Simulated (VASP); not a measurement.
# PtS2 (P-3m1) in VASP: single point with HSE06

Aim: the single point of PtS2 with HSE06.

All numbers are computed with VASP 6.6.1; they aren't measurements. Logs are shortened: lines on timing, memory, paths and dates and some standing lists are left out, and cuts for length are marked.

### Step 1. The cell of the first run

The structure is trigonal, space group P-3m1 (No. 164). The conventional cell has a = 3.553 Å, b = 3.553 Å, c = 5.123 Å, α = 90.00°, β = 90.00°, γ = 120.00°. Pt (site symmetry -3m) has 6 S at 2.39 Å within 3.2 Å. Within 3.2 Å of S (site symmetry 3m) lie 3 Pt at 2.39 Å and 3 S at 3.20 Å.

### Step 2. Single point, HSE06

Input file POSCAR:

```
PtS2
1.0
    3.5526415803      0.0000000000      0.0000000000
   -1.7763207902      3.0766778591      0.0000000000
    0.0000000000      0.0000000000      5.1227110450
Pt S
1 2
Direct
    0.0000000000      0.0000000000      0.0000000000
    0.3333333333      0.6666666667      0.2392599773
    0.6666666667      0.3333333333      0.7607400227
```

Input file INCAR.step1:

```
PREC = Accurate
ENCUT = 520
EDIFF = 1E-5
ISMEAR = 0
SIGMA = 0.001
LREAL = False
LASPH = True
NELM = 100
ALGO = Normal
ISIF = 2
LWAVE = True
LCHARG = False
GGA = PE
NBANDS = 18
```

Input file INCAR.step2:

```
PREC = Accurate
ENCUT = 520
EDIFF = 1E-6
ISMEAR = 0
SIGMA = 0.001
LREAL = False
LASPH = True
NELM = 100
ALGO = Normal
ISIF = 2
LWAVE = False
LCHARG = False
GGA = PE
LHFCALC = True
HFSCREEN = 0.2079
PRECFOCK = Normal
ISTART = 1
NBANDS = 18
```

Input file KPOINTS:

```
Automatic mesh
0
Gamma
  6 6 2
```

Potentials or basis: VASP PAW PBE potentials, release 64 (Pt, S).

The run is started by

```console
> cat potpaw_PBE.64/Pt/POTCAR potpaw_PBE.64/S/POTCAR > POTCAR
> cp INCAR.step1 INCAR
> mpirun -np 1 vasp_std > vasp.out
> cp INCAR.step2 INCAR
> mpirun -np 1 vasp_std > vasp.out
```

OUTCAR:

```text
PREC = Accurate
   ENCUT = 520
   EDIFF = 1E-6
   ISMEAR = 0
   LREAL = False
   LASPH = True
   NELM = 100
   ISIF = 2
   GGA = PE
   LHFCALC = True
   HFSCREEN = 0.2079
   PRECFOCK = Normal
   ISTART = 1

 ion  position               nearest neighbor table
   1  0.000  0.000  0.000-   2 2.39   3 2.39   3 2.39   2 2.39   3 2.39   2 2.39
   2  0.333  0.667  0.239-   1 2.39   1 2.39   1 2.39
   3  0.667  0.333  0.761-   1 2.39   1 2.39   1 2.39

  LATTYP: Found a hexagonal cell.
 ALAT       =     3.5526415803
 C/A-ratio  =     1.4419442348

  Lattice vectors:

 A1 = (   3.5526415803,   0.0000000000,   0.0000000000)
 A2 = (  -1.7763207902,   3.0766778591,   0.0000000000)
 A3 = (   0.0000000000,   0.0000000000,   5.1227110450)

Analysis of symmetry for initial positions (statically):
=====================================================================
 Subroutine PRICEL returns:
 Original cell was already a primitive cell.

 Routine SETGRP: Setting up the symmetry group for a
 hexagonal supercell.

 Subroutine GETGRP returns: Found 12 space group operations
 (whereof 12 operations were pure point group operations)
 out of a pool of 24 trial point group operations.

The static configuration has the point symmetry D_3d.

Analysis of symmetry for dynamics (positions and initial velocities):
=====================================================================
 Subroutine PRICEL returns:
 Original cell was already a primitive cell.

 Routine SETGRP: Setting up the symmetry group for a
 hexagonal supercell.

 Subroutine GETGRP returns: Found 12 space group operations
 (whereof 12 operations were pure point group operations)
 out of a pool of 24 trial point group operations.

The dynamic configuration has the point symmetry D_3d.

 Subroutine INISYM returns: Found 12 space group operations
 (whereof 12 operations are pure point group operations),
 and found     1 'primitive' translations

----------------------------------------------------------------------------------------

                                     Primitive cell

  volume of cell :      55.9929

  direct lattice vectors                    reciprocal lattice vectors
     3.552641580  0.000000000  0.000000000     0.281480689  0.162512952  0.000000000
    -1.776320790  3.076677859  0.000000000     0.000000000  0.325025903  0.000000000
     0.000000000  0.000000000  5.122711045     0.000000000  0.000000000  0.195209137

  length of vectors
     3.552641580  3.552641580  5.122711045     0.325025903  0.325025903  0.195209137

  position of ions in fractional coordinates (direct lattice)
     0.000000000  0.000000000  0.000000000
     0.333333333  0.666666667  0.239259977
     0.666666667  0.333333333  0.760740023

  ion indices of the primitive-cell ions
   primitive index   ion index
                 1           1
                 2           2
                 3           3

----------------------------------------------------------------------------------------

 KPOINTS: Automatic mesh

Automatic generation of k-mesh.
 Grid dimensions read from file:
 generate k-points for:    6    6    2

 Generating k-lattice:

  Cartesian coordinates                     Fractional coordinates (reciprocal lattice)
     0.046913448  0.027085492  0.000000000     0.166666667  0.000000000  0.000000000
     0.000000000  0.054170984  0.000000000     0.000000000  0.166666667  0.000000000
     0.000000000  0.000000000  0.097604568     0.000000000  0.000000000  0.500000000

  Length of vectors
     0.054170984  0.054170984  0.097604568

  Shift w.r.t. Gamma in fractional coordinates (k-lattice)
     0.000000000  0.000000000  0.000000000

 Subroutine IBZKPT returns following result:
 ===========================================

 Found     14 irreducible k-points:

 Following reciprocal coordinates:
            Coordinates               Weight
  0.000000  0.000000  0.000000      1.000000
  0.166667 -0.000000  0.000000      6.000000
  0.333333 -0.000000  0.000000      6.000000
  0.500000  0.000000  0.000000      3.000000
  0.166667  0.166667  0.000000      6.000000
  0.333333  0.166667  0.000000     12.000000
  0.333333  0.333333  0.000000      2.000000
  0.000000  0.000000  0.500000      1.000000
  0.166667 -0.000000  0.500000      6.000000
  0.333333 -0.000000  0.500000      6.000000
  0.500000  0.000000  0.500000      3.000000
  0.166667  0.166667  0.500000      6.000000
  0.333333  0.166667  0.500000     12.000000
  0.333333  0.333333  0.500000      2.000000
   k-points           NKPTS =     14   k-points in BZ     NKDIM =     72   number of bands    NBANDS=     18
   number of dos      NEDOS =    301   number of ions     NIONS =      3
   total plane-waves  NPLWV =  31360
   dimension x,y,z NGX =    28 NGY =   28 NGZ =   40
   dimension x,y,z NGXF=    56 NGYF=   56 NGZF=   80
   ions per type =               1   2
   NGX,Y,Z   is equivalent  to a cutoff of  13.10, 13.10, 12.98 a.u.
   NGXF,Y,Z  is equivalent  to a cutoff of  26.21, 26.21, 25.96 a.u.
 SYSTEM =  unknown system
   PREC   = accura    normal or accurate (medium, high low for compatibility)
   ISTART =      1    job   : 0-new  1-cont  2-samecut
   ICHARG =      0    charge: 1-file 2-atom 10-const
   ISPIN  =      1    spin polarized calculation?
   LNONCOLLINEAR =      F non collinear calculations
   LSORBIT =      F    spin-orbit coupling
   LASPH  =      T    aspherical Exc in radial PAW
   ENCUT  =  520.0 eV  38.22 Ry    6.18 a.u.   6.61  6.61  9.52*2*pi/ulx,y,z
   NELM   =    100;   NELMIN=  2; NELMDL=  0     # of ELM steps
   EDIFF  = 0.1E-05   stopping-criterion for ELM
   LREAL  =      F    real-space projection
   EDIFFG = 0.1E-04   stopping-criterion for IOM
   NSW    =      0    number of steps for IOM
   IBRION =     -1    ionic relax: 0-MD 1-quasi-New 2-CG
   NFREE  =      0    steps in history (QN), initial steepest desc. (CG)
   ISIF   =      2    stress and relaxation
   ISYM   =      3    0-nonsym 1-usesym 2-fastsym
   POTIM  = 0.5000    time-step for ionic-motion
   TEBEG  =    0.0;   TEEND  =   0.0 temperature during run
   PSTRESS=    0.0 pullay stress
   NELECT =      22.0000    total number of electrons
   NUPDOWN=      -1.0000    fix difference up-down
   EMIN   =  10.00;   EMAX   =-10.00  energy-range for DOS
   EFERMI =   0.00;   METHOD = LEGACY
   ISMEAR =     0;   SIGMA  =   0.00  broadening in eV -4-tet -1-fermi 0-gaus
   EFERMI_NEDOS =   21; number of points for ismear=-14 and -15
   IALGO  =     38    algorithm
   IMIX   =      1    mixing-type and parameters
     AMIX     =   0.40;   BMIX     =  1.00
     AMIX_MAG =   1.60;   BMIX_MAG =  1.00
  volume/ion in A,a.u.               =      18.66       125.95
  Fermi-wavevector in a.u.,A,eV,Ry     =   1.199052  2.265879 19.561441  1.437725
  Thomas-Fermi vector in A             =   2.334925
   LORBIT       =      0    0 simple, 1 ext, 2 COOP (PROOUT), +10 PAW based schemes
   GGA     = PE    functional components
   LHFCALC =     T    Hartree Fock is set to
   PRECFOCK=normal    Normal, Fast or Accurate (Low or Medium for compatibility)
   ENCUT4O =  -1.0   cutoff for four orbital integrals eV
   NKREDX  =     1    reduce k-point grid by
   NKREDY  =     1    reduce k-point grid by
   NKREDZ  =     1    reduce k-point grid by
   AEXX    =    0.2500 exact exchange contribution
   HFSCREEN=    0.2079 screening length (either q_TF or 0.3 A-1)
   HFSCREENC=   0.2079 screening length for correlation (either q_TF or 0.3 A-1)
   ENCUTFOCK=  -1.0 apply spherical cutoff to Coloumb kernel
   IVDW    =     0    specifies the selected vdW correction
   LEPSILON=     F    determine dielectric tensor
   LRPA    =     F    only Hartree local field effects (RPA)
 non-spin polarized calculation
 Gauss-broadening in eV      SIGMA  =   0.00
  energy-cutoff  :      520.00
  volume of cell :       55.99
 maximum number of plane-waves:      1536
 NGX is ok and might be reduce to    28

 number of electron      21.9999996 magnetization

 Free energy of the ion-electron system (eV)
  ---------------------------------------------------
  ext. energy  EPLUGINS =         0.00000000
  ---------------------------------------------------
  free energy    TOTEN  =       -18.63487686 eV

  energy without entropy =      -18.63487686  energy(sigma->0) =      -18.63487686

 E-fermi :   6.0678     XC(G=0):  -8.6904

 val. band max:        6.0246068671   @ k =   0.0000   0.0000   0.0000
 cond. band min:       7.4434546390   @ k =   0.3333   0.3333   0.0000
 fundamental gap:      1.4188477719
 Fermi energy:         6.0677758762

 k-point     1 :       0.0000    0.0000    0.0000
  band No.  band energies     occupation
      1     -10.7258      2.00000
      2      -7.6429      2.00000
      3      -1.7279      2.00000
      4      -1.1950      2.00000
      5      -1.1950      2.00000
      6       1.4120      2.00000
[... 10 lines left out ...]
     17      15.1039      0.00000
     18      19.6332      0.00000

 k-point     2 :       0.1667   -0.0000    0.0000
  band No.  band energies     occupation
      1     -10.3517      2.00000
      2      -7.8098      2.00000
      3      -1.3491      2.00000
      4      -0.9692      2.00000
      5      -0.9457      2.00000
      6       0.9671      2.00000
[... 10 lines left out ...]
     17      16.1282      0.00000
     18      17.0664      0.00000

 k-point     3 :       0.3333   -0.0000    0.0000
  band No.  band energies     occupation
      1      -9.4212      2.00000
      2      -8.1490      2.00000
      3      -1.2386      2.00000
      4      -0.5297      2.00000
      5      -0.1611      2.00000
      6       0.1678      2.00000
[... 10 lines left out ...]
     17      15.8464      0.00000
     18      16.6667      0.00000

 k-point     4 :       0.5000    0.0000    0.0000
  band No.  band energies     occupation
      1      -8.6792      2.00000
      2      -8.4539      2.00000
      3      -2.0334      2.00000
      4      -0.4532      2.00000
      5       0.0946      2.00000
      6       1.3717      2.00000
[... 10 lines left out ...]
     17      15.2237      0.00000
     18      18.4494      0.00000

 k-point     5 :       0.1667    0.1667    0.0000
  band No.  band energies     occupation
      1      -9.6922      2.00000
      2      -8.0521      2.00000
      3      -0.7744      2.00000
      4      -0.7206      2.00000
      5      -0.5863      2.00000
      6       0.3668      2.00000
[... 10 lines left out ...]
     17      15.9450      0.00000
     18      16.4601      0.00000

 k-point     6 :       0.3333    0.1667    0.0000
  band No.  band energies     occupation
      1      -8.8001      2.00000
      2      -8.3292      2.00000
      3      -1.5110      2.00000
      4      -0.6527      2.00000
      5       0.0896      2.00000
      6       0.5027      2.00000
[... 97 lines left out ...]
 k-point    11 :       0.5000    0.0000    0.5000
  band No.  band energies     occupation
      1      -8.8163      2.00000
      2      -8.2181      2.00000
      3      -2.3026      2.00000
      4      -0.5848      2.00000
      5       0.1968      2.00000
      6       0.5064      2.00000
[... 10 lines left out ...]
     17      17.2776      0.00000
     18      17.5769      0.00000

 k-point    12 :       0.1667    0.1667    0.5000
  band No.  band energies     occupation
      1      -9.3305      2.00000
      2      -8.5203      2.00000
      3      -1.3402      2.00000
      4      -0.8433      2.00000
      5      -0.0587      2.00000
      6       0.6519      2.00000
[... 10 lines left out ...]
     17      16.0857      0.00000
     18      16.3805      0.00000

 k-point    13 :       0.3333    0.1667    0.5000
  band No.  band energies     occupation
      1      -8.6949      2.00000
      2      -8.3884      2.00000
      3      -1.7379      2.00000
      4      -0.8742      2.00000
      5       0.0949      2.00000
      6       0.8155      2.00000
[... 10 lines left out ...]
     17      16.0244      0.00000
     18      17.5191      0.00000

 k-point    14 :       0.3333    0.3333    0.5000
  band No.  band energies     occupation
      1      -8.4096      2.00000
      2      -8.4096      2.00000
      3      -0.9891      2.00000
      4      -0.9891      2.00000
      5      -0.7097      2.00000
      6       1.2074      2.00000
[... 10 lines left out ...]
     17      15.0148      0.00000
     18      17.7504      0.00000

------------------------ aborting loop because EDIFF is reached ----------------------------------------

  FORCE on cell =-STRESS in cart. coord.  units (eV):
  Direction    XX          YY          ZZ          XY          YZ          ZX
  --------------------------------------------------------------------------------------
  -------------------------------------------------------------------------------------
  Total       -0.6304692     -0.6304692     -0.1616471      0.0000000      0.0000000     -0.0000000
  in kB      -18.0401917    -18.0401917     -4.6253579      0.0000000      0.0000000     -0.0000000
  external PRESSURE =     -13.5685804 kB  Pullay stress =       0.0000000 kB

 VOLUME and BASIS-vectors are now :
 -----------------------------------------------------------------------------
  energy-cutoff  :      520.00
  volume of cell :       55.99
      direct lattice vectors                 reciprocal lattice vectors
     3.552641580  0.000000000  0.000000000     0.281480689  0.162512952  0.000000000
    -1.776320790  3.076677859  0.000000000     0.000000000  0.325025903  0.000000000
     0.000000000  0.000000000  5.122711045     0.000000000  0.000000000  0.195209137

 POSITION                                       TOTAL-FORCE (eV/Angst)
 -----------------------------------------------------------------------------------
      0.00000      0.00000      0.00000         0.000000      0.000000      0.000000
     -0.00000      2.05112      1.22566         0.000000      0.000000     -0.399365
      1.77632      1.02556      3.89705        -0.000000     -0.000000      0.399365
 -----------------------------------------------------------------------------------
    total drift:                               -0.000000      0.000000     -0.000001

  FREE ENERGIE OF THE ION-ELECTRON SYSTEM (eV)
  ---------------------------------------------------
  free  energy   TOTEN  =       -18.6348768602 eV

  energy  without entropy=      -18.6348768602  energy(sigma->0) =      -18.63487686
```

Run time: 17 min. Hardware: 1 thread of Intel Xeon Platinum 8259CL at 2.50GHz (Skylake/Cascade Lake), shared host; peak memory 0.29 GiB.

What came out:

```
Free energy            : -18.6349 eV
Pressure               : -1.4 GPa
Largest force          : 0.399 eV/Å
Band gap on the k mesh : 1.42 eV (least direct gap 2.32 eV)
```

Forces in eV/Å, atoms in the order of the input:
```
Pt   0.000  0.000  0.000
S    0.000  0.000 -0.399
S    0.000  0.000  0.399
```

Levels at points of the mesh, in eV from the valence-band top:
```csv
k point,band 8,band 9,band 10,band 11,band 12,band 13,band 14,band 15
"(0.00, 0.00, 0.00)",-2.66,-1.15,-1.15,0.00,2.73,2.73,5.49,6.41
"(0.50, 0.00, 0.00)",-3.78,-3.52,-3.45,-2.92,2.20,3.30,6.36,7.34
"(0.00, 0.00, 0.50)",-2.82,-1.54,-1.39,-1.39,3.32,3.32,6.37,8.16
"(0.50, 0.00, 0.50)",-3.86,-3.41,-3.03,-1.64,2.38,2.96,6.04,6.33
```

Caveat: the k points lie up to 0.61 Å⁻¹ apart; the PAW data sets were made with another functional, which shifts forces and pressure a little; spin-orbit coupling is left out, which moves the levels of the heavy elements. A k mesh can miss the band edges.
